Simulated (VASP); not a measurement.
A run of VASP 6.6.1:

INCAR

```
ALGO = Normal ; EDIFF = 1E-6
ENCUT = 500 ; GGA = PE
GGA_COMPAT = False ; ISIF = 2
ISMEAR = 0 ; LASPH = True
LCHARG = False ; LREAL = False
LWAVE = False ; NBANDS = 24
NELM = 120 ; PREC = Accurate
SIGMA = 0.1
```

KPOINTS

```
k-points
0
Gamma
  6 6 4
```

Contents of POSCAR:

```
Sn2Te
1.0
    5.0983875534      0.0000000000      0.0000000000
   -2.5491937767      4.4153331395      0.0000000000
    0.0000000000      0.0000000000      4.0334893404
Sn Te
2 1
Direct
    0.3333333333      0.6666666667      0.5000000000
    0.6666666667      0.3333333333      0.5000000000
    0.0000000000      0.0000000000      0.0000000000
```

Potentials or basis: VASP PAW PBE potentials, release 64 (Sn_d, Te).

The run is started by

```sh
$ cat potpaw_PBE.64/Sn_d/POTCAR potpaw_PBE.64/Te/POTCAR > POTCAR
$ mpirun -np 1 vasp_std > vasp.out
```

Hardware: 1 thread of Intel Xeon 8481C, on a shared host.

Problem. Estimate the wall time of this run.

Solution. Wall time 36 s on 1 thread of Intel Xeon 8481C, on a shared host, peak memory 0.22 GiB. Counts: scf iterations 12, k points 21.
